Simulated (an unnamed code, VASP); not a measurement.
# One calculation of BaS, two programs

The input POSCAR:

```
BaS
1.0
    0.0000000000      3.4391691825      3.6540279708
    3.4391691825      0.0000000000      3.6540279708
    3.4391691825      3.4391691825      0.0000000000
Ba S
1 1
Direct
    0.0000000000      0.0000000000      0.0000000000
    0.2500000000      0.2500000000      0.2500000000
```

The input INCAR.step1:

```
  ALGO = Normal
  EDIFF = 1E-5
  ENCUT = 400
  GGA = PE
  GGA_COMPAT = F
  ISIF = 2
  ISMEAR = 0
  LASPH = T
  LCHARG = F
  LREAL = F
  LWAVE = T
  NBANDS = 15
  NELM = 120
  PREC = Accurate
  SIGMA = 0.01
```

Contents of INCAR.step2:

```
  ALGO = Normal
  EDIFF = 1E-6
  ENCUT = 400
  GGA = PE
  GGA_COMPAT = F
  HFSCREEN = 0.2079
  ISIF = 2
  ISMEAR = 0
  ISTART = 1
  LASPH = T
  LCHARG = F
  LHFCALC = T
  LREAL = F
  LWAVE = F
  NBANDS = 15
  NELM = 120
  PREC = Accurate
  PRECFOCK = Normal
  SIGMA = 0.01
```

The input KPOINTS:

```
k-points
0
Gamma
  4 4 4
```

Input for the unnamed code:

```yaml
crystal:
  lattice:
    - [0.0, 3.4391691825, 3.6540279708]
    - [3.4391691825, 0.0, 3.6540279708]
    - [3.4391691825, 3.4391691825, 0.0]
  atoms:
    - { symbol: Ba, position: [0.0, 0.0, 0.0] }
    - { symbol: S, position: [0.25, 0.25, 0.25] }
kpoints:
  mp_grid: { grid: [4, 4, 4] }
  band_path:
    path:
      - [0.0, 0.0, 0.0]
      - [-0.5, -0.5, 0.0]
      - [-0.375, -0.375, 0.25]
      - [-0.375, 0.0, 0.375]
      - [0.0, 0.0, 0.5]
      - [-0.5, -0.25, 0.25]
      - [0.3125, -0.5, -0.1875]
    npoints: 1
hamiltonian:
  xc: hse06
scf:
  occupations: { method: fixed }
  n_extra_bands: 4
output:
  forces: true
  stress: true
  eigenvalues: true
```

Change from the starting cell: epitaxial_xy strain -2.3%.

Alike in both runs: task single point; functional HSE06; k mesh 4 × 4 × 4; no spin polarisation.

|  | VASP | unnamed code |
| --- | --- | --- |
| version | VASP 6.6.1 | unnamed code |
| potentials or method | VASP PAW PBE potentials, release 64 (Ba_sv, S) | plane waves, PAW |
| plane-wave cutoff (eV) | 400 | 420 |
| occupations | gaussian, width 0.01 eV | fixed |
| valence electrons in the cell | 16 | 16 |

|  | VASP | unnamed code | unnamed code less VASP |
| --- | --- | --- | --- |
| gap on the k mesh at the Fermi level (eV) | 3.62 | 3.62 | 0.000 |
| pressure (GPa) | 0.3 | -0.1 | -0.39 |
| traceless stress, the component that is largest in VASP (GPa) | -0.21 | -0.24 | -0.021 |

The unnamed code's warnings: stress exchange threshold loose, stress scf threshold loose.

Neither program's run includes spin-orbit coupling.

How long it took:

- unnamed code: 107 s of wall time on 4 threads (processor not recorded), started by `dft run input.yaml --threads 4 --pin off --max-ram 3686MiB --backend cpu --events-out ev --progress --plain --runs-dir out`.

Each run was timed once on a host shared with other jobs, which can slow it. A time includes anything else that the run computed. The unnamed code was a development build. These times show the scale of the cost.
